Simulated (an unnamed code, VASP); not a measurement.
## One calculation of BaTiO3, two programs

```
Ba Ti O
1.0
     2.94618    1.70098    2.31086
    -2.94618    1.70098    2.31086
     0.00000   -3.40196    2.31086
Ba Ti O
1 1 3
Direct
  0.00268 0.00268 0.00268
  0.51280 0.51280 0.51280
  0.49032 0.49032 0.98258
  0.49032 0.98258 0.49032
  0.98258 0.49032 0.49032
```

Change from the starting cell: strain +0.030 along x and y, -0.015 along z, atoms carried along.

Alike in both runs: task single point; functional PBE; k mesh 6 × 6 × 6; occupations gaussian, width 0.05 eV; no spin polarisation; Hubbard terms Ti d U = 4.0 eV.

|  | VASP | unnamed code |
| --- | --- | --- |
| version | VASP 6.6.1 | unnamed code |
| potentials or method | VASP PAW PBE potentials, release 64 (Ba_sv, Ti_sv, O) | scalar-relativistic, plane waves, PAW |
| plane-wave cutoff (eV) | 520 | 420 |
| valence electrons in the cell | 40 | 40 |

The unnamed code gave:

```
gap on the k mesh at the Fermi level (eV)                     : 2.44
least direct gap on the mesh (eV)                             : 2.81
pressure (GPa)                                                : -6.4
traceless stress, the component that is largest in VASP (GPa) : 6.33
rms of the force components (eV/Å)                            : 0.157
```

Q: Which values does VASP return?

A: gap on the k mesh at the Fermi level (eV): 2.40; least direct gap on the mesh (eV): 2.79; pressure (GPa): -3.4; traceless stress, the component that is largest in VASP (GPa): 6.18; rms of the force components (eV/Å): 0.083.

The programs project onto different local orbitals, so the same U acts differently, and such runs can settle in different states. Atom by atom the forces differ by 0.199 eV/Å (rms over components).

Neither program's run includes spin-orbit coupling.

Cost of the runs:

- unnamed code: 5.3 s of wall time on 2 threads of an Arm Neoverse V1, started by `dft run input.yaml --threads 2 --pin off --max-ram 5120MiB --backend cpu --events-out ev --progress --plain --runs-dir out`.

Each run was timed once on a host shared with other jobs, which can slow it. A time includes anything else that the run computed. The unnamed code was a development build.
